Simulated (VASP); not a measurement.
# CsH: single point with HSE06

The system is CsH.

```
CELL_PARAMETERS angstrom
0.00000 3.18920 3.18920
3.18920 0.00000 3.18920
3.18920 3.18920 0.00000
ATOMIC_POSITIONS crystal
Cs 0.00000 0.00000 0.00000
H 0.50000 0.50000 0.50000
```

```json
{"Program": "VASP 6.6.1", "Task": "single point", "Functional": "HSE06", "Potentials or basis": "VASP PAW PBE potentials, release 64 (Cs_sv, H)", "Cutoff": "520 eV", "k mesh": "6 × 6 × 6", "Occupations": "gaussian, width 0.01 eV", "Spin": "no spin polarisation"}
```

```json
{
 "Pressure": "0.1 GPa",
 "Band gap on the k mesh": "3.25 eV"
}
```

Levels at points of the mesh, in eV from the valence-band top:
```
           k point  band 1  band 2  band 3  band 4  band 5  band 6  band 7  band 8  band 9  band 10
(0.00, 0.00, 0.00)  -22.90   -8.33   -8.33   -8.33   -1.77    6.35    6.35    6.35    6.98     8.21
(0.50, 0.00, 0.00)  -22.81   -9.22   -8.43   -8.43    0.00    3.25    5.86    5.86    8.46     9.64
(0.50, 0.50, 0.00)  -22.79   -9.06   -8.61   -8.61   -1.22    4.20    6.67    9.28    9.50     9.50
```

Run time: 61 min on 1 thread of AMD EPYC 7R43 64-Core Processor (Zen 3), on a shared host, peak memory 0.3 GiB.

Caveat: the PAW data sets were made with another functional, which shifts forces and pressure a little; spin-orbit coupling is left out, which moves the levels of the heavy elements. A k mesh can miss the band edges.
